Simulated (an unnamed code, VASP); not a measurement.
## Li2O in VASP and in the unnamed code

```
Li O
1.0
     0.00000    2.30950    2.30950
     2.30950    0.00000    2.30950
     2.30950    2.30950    0.00000
Li O
2 1
Direct
  0.25000 0.25000 0.25000
  0.75000 0.75000 0.75000
  0.02436 0.02436 0.97564
```

Change from the starting cell: all O atoms moved +0.113 Å, as atom 3 along Cartesian [0 0 1].

Alike in both runs: task single point; functional PBEsol; k mesh 8 × 8 × 8; occupations gaussian, width 0.05 eV; no spin polarisation.

|  | VASP | unnamed code |
| --- | --- | --- |
| version | VASP 6.6.1 | unnamed code |
| potentials or method | VASP PAW PBE potentials, release 64 (Li_sv, O) | scalar-relativistic, plane waves, PAW |
| plane-wave cutoff (eV) | 750 | 420 |
| valence electrons in the cell | 12 | 12 |

The unnamed code gave:

```
gap on the k mesh at the Fermi level (eV)                     : 4.80
least direct gap on the mesh (eV)                             : 5.13
pressure (GPa)                                                : -1.4
traceless stress, the component that is largest in VASP (GPa) : -0.33
rms of the force components (eV/Å)                            : 0.223
```

Estimate VASP's values.

gap on the k mesh at the Fermi level (eV): 4.79; least direct gap on the mesh (eV): 5.13; pressure (GPa): -1.3; traceless stress, the component that is largest in VASP (GPa): -0.36; rms of the force components (eV/Å): 0.232.

VASP's potentials were made for PBE, not for PBEsol. Atom by atom the forces differ by 0.009 eV/Å (rms over components).
